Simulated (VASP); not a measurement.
Crystal: MgO.

```xyz
4
Lattice="3.0673 0.0000 0.0000 -1.5336 2.6563 0.0000 0.0000 0.0000 5.0088" Properties=species:S:1:pos:R:3 pbc="T T T"
Mg    0.0000    1.7709    0.0000
Mg    1.5336    0.8854    2.5044
O     0.0000    1.7709    1.8783
O     1.5336    0.8854    4.3827
```

```yaml
Program: VASP 6.6.1
Task: relaxation of cell and atoms
Functional: PBE
Potentials_or_basis: VASP PAW PBE potentials, release 64 (Mg, O)
Cutoff: 600 eV
k_mesh: 12 × 12 × 6
Occupations: fermi-dirac, width 0.02 eV
Spin: no spin polarisation
```

At the start: pressure 29.8 GPa; volume 10.20 Å³/atom.

Question: Where does the relaxation end?

Answer: Over 14 steps the energy falls by 166.0 meV/atom and the volume is 12.14 Å³/atom (+19.0 %); space group P6_3mc (No. 186, to 0.1 Å) before and after.

Step by step:
| step | energy change (eV) | largest force (eV/Å) | pressure (GPa) | volume (Å³) |
| --- | --- | --- | --- | --- |
| 1 | 0.0000 | 0.1800 | 29.77 | 40.81 |
| 2 | -0.5277 | 0.0995 | -8.34 | 53.06 |
| 3 | -0.6446 | 0.1308 | 0.01 | 48.76 |
| 4 | -0.6445 | 0.1296 | -0.39 | 48.93 |
| 5 | -0.6512 | 0.1161 | -0.39 | 48.90 |
| 6 | -0.6617 | 0.0961 | -0.42 | 48.81 |
| 7 | -0.6624 | 0.0954 | -0.44 | 48.78 |
| 8 | -0.6628 | 0.0705 | 0.47 | 48.37 |
| 9 | -0.6640 | 0.0049 | 0.03 | 48.56 |
| 10 | -0.6640 | 0.0032 | 0.04 | 48.55 |
| 11 | -0.6640 | 0.0003 | 0.01 | 48.56 |
| 12 | -0.6641 | 0.0062 | -0.08 | 48.58 |
| 13 | -0.6641 | 0.0102 | 0.11 | 48.49 |
| 14 | -0.6641 | 0.0001 | -0.02 | 48.55 |

Final structure:
```cif
data_structure
_symmetry_space_group_name_H-M 'P 1'
_symmetry_Int_Tables_number 1
_cell_length_a 3.3121
_cell_length_b 3.3121
_cell_length_c 5.1100
_cell_angle_alpha 90.000
_cell_angle_beta 90.000
_cell_angle_gamma 120.000
_cell_volume 48.55
loop_
_atom_site_label
_atom_site_type_symbol
_atom_site_fract_x
_atom_site_fract_y
_atom_site_fract_z
_atom_site_occupancy
Mg1 Mg 0.33333 0.66667 0.99133 1
Mg2 Mg 0.66667 0.33333 0.49133 1
O1 O 0.33333 0.66667 0.38367 1
O2 O 0.66667 0.33333 0.88367 1
```

Caveat: the volume moved by over 15 % at a fixed basis, so the end points are rough; the structure was generated, so it needn't be the stable form of MgO.

Cost: the PBE cell relaxation behind this (4 atoms in its input) took 4.3 min (wall time) on one MPI rank of Intel Xeon Platinum 8375C (Ice Lake). The command was `mpirun -np 1 vasp_std > vasp.out`. The host was shared with other jobs, which can slow a run.
